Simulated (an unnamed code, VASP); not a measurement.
# One calculation of CdH, two programs

```
Cd H
1.0
     1.85001    1.06810    2.32884
    -1.85001    1.06810    2.32884
     0.00000   -2.13621    2.32884
Cd H
1 1
Direct
  0.00000 0.00000 0.00000
  0.50000 0.50000 0.50000
```

Alike in both runs: functional PBE; k mesh 12 × 12 × 12; occupations gaussian, width 0.1 eV; no spin polarisation.

The unnamed code relaxed the structure, and its values are those at the end. VASP's run is a single point on that final structure, the one shown.

|  | VASP | unnamed code |
| --- | --- | --- |
| version | VASP 6.6.1 | unnamed code |
| potentials or method | VASP PAW PBE potentials, release 64 (Cd, H) | scalar-relativistic, plane waves, PAW |
| plane-wave cutoff (eV) | 520 | 420 |
| valence electrons in the cell | 13 | 21 |

VASP gave:

```
gap on the k mesh at the Fermi level (eV) : none
pressure (GPa)                            : 0.3
```

Which values does the unnamed code return?

gap on the k mesh at the Fermi level (eV): none; pressure (GPa): 0.1.

A gap of «none» marks a metal or a gap that the smearing closes. The functional is the same, so the differences come from potentials, cutoffs and numerics. VASP's potentials hold 13 valence electrons a cell and the unnamed code's 21, so a difference there can come from the potentials and not from the codes.

Run times:

- unnamed code: 6.3 s of wall time on 2 threads of an Arm Neoverse V2, started by `dft run input.yaml --threads 2 --pin off --max-ram 5120MiB --backend cpu --events-out ev --progress --plain --runs-dir out`.

Each time is that of a single run on a shared host, so it is rough. The unnamed code's time covers its whole relaxation, of 4 steps. The unnamed code was a development build.
